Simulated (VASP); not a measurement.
A run of VASP 6.6.1 is set up as follows.

File INCAR:

```
SYSTEM = BP
PREC = Accurate ; ENCUT = 500
EDIFF = 1E-6 ; ISMEAR = -1
SIGMA = 0.02 ; LREAL = .FALSE.
LASPH = .TRUE. ; NELM = 120
ALGO = Normal ; ISIF = 2
LWAVE = .FALSE. ; LCHARG = .TRUE.
GGA = PE ; LELF = .TRUE.
LVHAR = .TRUE. ; NBANDS = 11
GGA_COMPAT = .FALSE.
```

Contents of KPOINTS:

```
Automatic mesh
0
G
  16 16 16
  0 0 0
```

POSCAR

```
BP
1.0
    0.0000000000      2.2988586873      2.2988586873
    2.2988586873      0.0000000000      2.2988586873
    2.2988586873      2.2988586873      0.0000000000
B P
1 1
Direct
    0.0000000000      0.0000000000      0.0000000000
    0.2500000000      0.2500000000      0.2500000000
```

Potentials or basis: VASP PAW PBE potentials, release 64 (B, P).

Command:

```bash
$ cat potpaw_PBE.64/B/POTCAR potpaw_PBE.64/P/POTCAR > POTCAR
$ mpirun -np 1 vasp_std > vasp.out
```

Question: Predict the pressure.

Answer: -5.1 GPa.

Question: What does it give for the band gap on the k mesh?

Answer: 1.31 eV (least direct gap 3.35 eV).

Caveat: the cell stands under tension. A k mesh can miss the band edges.

Cost: the PBE single point behind this (2 atoms in its input) took 10 s (wall time) on one MPI rank of Intel Xeon 6975P-C (Granite Rapids). The host was shared with other jobs, which can slow a run.
